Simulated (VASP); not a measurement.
Here is a VASP 6.6.1 calculation.

Contents of INCAR:

```
  ALGO = Normal
  EDIFF = 1E-8
  ENCUT = 500
  GGA_COMPAT = False
  IBRION = 6
  ISIF = 3
  ISMEAR = -1
  LASPH = True
  LCHARG = False
  LREAL = False
  LWAVE = False
  NBANDS = 14
  NELM = 120
  NFREE = 2
  NSW = 1
  POTIM = 0.015
  PREC = Accurate
  SIGMA = 0.15
```

KPOINTS

```
k-points
0
Gamma
  12 12 12
```

Contents of POSCAR:

```
ScAl
1.0
    3.3103886310      0.0000000000      0.0000000000
    0.0000000000      3.3103886310      0.0000000000
    0.0000000000      0.0000000000      3.3103886310
Sc Al
1 1
Direct
    0.5000000000      0.5000000000      0.5000000000
    0.0000000000      0.0000000000      0.0000000000
```

Potentials or basis: VASP PAW LDA potentials, release 64 (Sc_sv, Al).

Run with:

```console
$ cat potpaw_LDA.64/Sc_sv/POTCAR potpaw_LDA.64/Al/POTCAR > POTCAR
$ mpirun -np 1 vasp_std > vasp.out
```

Predict the elastic constants C11, C12, C44.

102, 79, 97 GPa.

Estimate the Voigt bulk modulus.

86 GPa.

What does it give for the highest phonon frequency at Γ?

296 cm⁻¹.

Elastic tensor in Voigt notation (GPa, in the Cartesian axes of the cell as first typed):
```
102  79  79   0   0   0
 79 102  79   0   0   0
 79  79 102   0   0   0
  0   0   0  97   0   0
  0   0   0   0  97   0
  0   0   0   0   0  97
```

Run time: the LDA elastic-constant run behind this (2 atoms in its input) took 21 min of wall time on one MPI rank of virtual AMD Turin. The host was shared with other jobs.
